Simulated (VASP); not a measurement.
Write the native input for VASP 6.6.1 that does the following.

```yaml
Task: relaxation of shape and atoms at fixed volume
Functional: PBE
Potentials_or_basis: VASP PAW PBE potentials, release 64 (In_d)
Cutoff: 600 eV
k_mesh: 13 × 13 × 13
Occupations: fermi-dirac, width 0.05 eV
Spin: no spin polarisation
Dipole_correction: no
Further_INCAR_settings: ALGO = Normal; EDIFF = 1e-07; IBRION = 2; EDIFFG = -0.005; NSW = 50; ISIF = 4
```

The structure of In lies in POSCAR:

```
In
1.0
   -2.6409734581      2.6409734581      1.4022202215
    2.6409734581     -2.6409734581      1.4022202215
    2.6409734581      2.6409734581     -1.4022202215
In
2
Direct
   -0.3750000000     -0.1250000000     -0.2500000000
    0.3750000000      0.1250000000      0.2500000000
```

These files were run (other wordings do the same):

INCAR

```
ALGO     = Normal         # electronic algorithm
EDIFF    = 1E-7           # SCF threshold, eV
EDIFFG   = -0.005         # ionic threshold
ENCUT    = 600            # plane-wave cutoff, eV
GGA      = PE             # functional
IBRION   = 2              # ionic algorithm
ISIF     = 4              # what is computed and relaxed
ISMEAR   = -1             # smearing method
LASPH    = T              # aspherical terms in the spheres
LCHARG   = F              # write CHGCAR
LREAL    = F              # projectors in reciprocal space
LWAVE    = F              # write WAVECAR
NELM     = 80             # most SCF steps
NSW      = 50             # ionic steps
PREC     = Accurate       # precision mode
SIGMA    = 0.05           # smearing width, eV
```

KPOINTS

```
k-points
0
Gamma
  13 13 13
```

Potentials or basis: VASP PAW PBE potentials, release 64 (In_d).

Run with:

```console
$ cat potpaw_PBE.64/In_d/POTCAR > POTCAR
$ mpirun -np 1 vasp_std > vasp.out
```

Results of the run:

```yaml
Energy_gained_by_relaxing: 0.2 meV/atom
Ionic_steps: 3
Pressure_after_relaxing: 34.6 GPa
Band_gap_on_the_k_mesh: zero (bands 13 and 14 overlap by 8.05 eV)
```

Caveat: spin-orbit coupling is left out, which moves the levels of the heavy elements.

Run time: 110 s on 1 thread of Intel(R) Xeon(R) 6975P-C (Granite Rapids), with other jobs on the host, peak memory 0.28 GiB.
